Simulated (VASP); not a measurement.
Here is a VASP 6.6.1 calculation.

File INCAR:

```
SYSTEM = HfO2
  PREC = Accurate
  ENCUT = 520
  EDIFF = 1E-6
  ISMEAR = 0
  SIGMA = 0.02
  LREAL = .FALSE.
  LASPH = .TRUE.
  NELM = 120
  ALGO = Normal
  ISIF = 2
  LWAVE = .FALSE.
  LCHARG = .TRUE.
  LDIPOL = .TRUE.
  IDIPOL = 3
  DIPOL = 0.5 0.5 0.500
  GGA = PE
  IVDW = 12
  LELF = .TRUE.
  LVHAR = .TRUE.
  LVACPOTAV = .TRUE.
  NBANDS = 18
  GGA_COMPAT = .FALSE.
  NELMDL = -8
```

The input KPOINTS:

```
Automatic mesh
0
G
  9 9 1
  0 0 0
```

File POSCAR:

```
HfO2
1.0
    3.3290000000      0.0000000000      0.0000000000
   -1.6645000000      2.8829985692      0.0000000000
    0.0000000000      0.0000000000     32.0000000000
Hf O
1 2
Direct
    0.0000000000      0.0000000000      0.5000000000
    0.3333333333      0.6666666667      0.5314843750
    0.6666666667      0.3333333333      0.4685156250
```

Potentials or basis: VASP PAW PBE potentials, release 64 (Hf_pv, O).

Command:

```bash
$ cat potpaw_PBE.64/Hf_pv/POTCAR potpaw_PBE.64/O/POTCAR > POTCAR
$ mpirun -np 1 vasp_std > vasp.out
```

Problem. Predict the largest force.

Solution. 1.296 eV/Å.

Problem. Predict the dispersion energy per atom.

Solution. -0.101 eV.

Forces in eV/Å, atoms in the order of the input:
```
Hf   0.000  0.000  0.000
O    0.000  0.000 -1.296
O    0.000  0.000  1.296
```

Run time: the PBE+D3(BJ) single point behind this (3 atoms in its input) took 1.8 min of wall time on one MPI rank of Intel Xeon 8481C. The host was shared with other jobs.
